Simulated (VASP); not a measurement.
Runs of VASP 6.6.1 on AlRu. The structure is that of space group Pm-3m (No. 221), or close to it. The cells are those of the table. 

```csv
cell,k mesh,cutoff (eV),smearing,gap on the mesh (eV),pressure (GPa)
"a = 2.936 Å, 2 atoms",14 × 14 × 14,520,fermi-dirac 0.15 eV,none,(a)
"a = 2.956 Å, 2 atoms",14 × 14 × 14,520,fermi-dirac 0.15 eV,none,0.6
"a = 2.954 Å, 2 atoms",6 × 6 × 6,500,gaussian 0.1 eV,none,0.4
"a = 2.975 Å, 2 atoms",14 × 14 × 14,520,fermi-dirac 0.15 eV,none,-3.8
```

Alike in all rows: level LDA; potentials or basis VASP PAW LDA potentials, release 64 (Al, Ru_pv); no spin polarisation.

**Question.** Estimate the missing entries.

**Answer.** (a) 5.5.

Caveats: the cell stands under pressure (at least some runs); the cell stands under tension (at least some runs).

A k mesh can miss the band edges, and the runs leave out spin-orbit coupling on Ru.

A gap of «none» marks levels without a gap at the run's occupations.

Timing: 4 timed runs behind this (LDA single point; inputs of 2 atoms) took 9.6 to 12 s of wall time each, on one MPI rank of Intel Xeon 6975P-C (Granite Rapids) or Intel Xeon 8481C. Launch command: `mpirun -np 1 vasp_std > vasp.out`. The hosts were shared with other jobs, which can slow a run.
